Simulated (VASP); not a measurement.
Set up this calculation in VASP 6.6.1, as the native input.

```yaml
Task: single point
Functional: PBE
Potentials_or_basis: VASP PAW PBE potentials, release 64 (Fe, Pt)
Cutoff: 520 eV
k_mesh: 6 × 6 × 2
Occupations: gaussian, width 0.1 eV
Spin: collinear spin, ferromagnetic start
Starting_moments: "[4.0, 0.0, 0.0, 0.0] μB"
Dipole_correction: no
Further_INCAR_settings: ALGO = Normal; EDIFF = 1e-06; NBANDS = 31
```

The structure of FePt3 lies in POSCAR:

```
FePt3
1.0
    2.7493854351      0.0000000028      0.0000000000
   -1.3746927200      2.3810376301      0.0000000000
    0.0000000000      0.0000000000      9.1041261833
Fe Pt
1 3
Direct
    0.6666666667      0.3333333333      0.5000000000
    0.3333333333      0.6666666667      0.7318310795
    0.3333333333      0.6666666667      0.2681689205
    0.6666666667      0.3333333333      0.0000000000
```

The input as run:

INCAR

```
ALGO = Normal
EDIFF = 1E-6
ENCUT = 520
GGA = PE
ISIF = 2
ISMEAR = 0
ISPIN = 2
LASPH = T
LCHARG = F
LMAXMIX = 4
LORBIT = 11
LREAL = F
LWAVE = F
MAGMOM = 4 0 0 0
NBANDS = 31
NELM = 150
PREC = Accurate
SIGMA = 0.1
```

KPOINTS

```
k-points
0
Gamma
  6 6 2
```

Potentials or basis: VASP PAW PBE potentials, release 64 (Fe, Pt).

Run with:

```console
$ cat potpaw_PBE.64/Fe/POTCAR potpaw_PBE.64/Pt/POTCAR > POTCAR
$ mpirun -np 1 vasp_std > vasp.out
```

It gave:

* Pressure: -0.5 GPa
* Net moment: 3.29 μB per cell
* Site moments: Fe +2.96; Pt +0.18, -0.04 (each value once) μB
* Valence electrons inside the program's atomic spheres: Fe 6.97; Pt 9.30, 9.22 (each value once)

Caveat: the k points lie up to 0.44 Å⁻¹ apart.

Wall time 94 s on 1 thread of Intel(R) Xeon(R) Platinum 8259CL CPU @ 2.50GHz (Skylake/Cascade Lake), with other jobs on the host, peak memory 0.21 GiB.
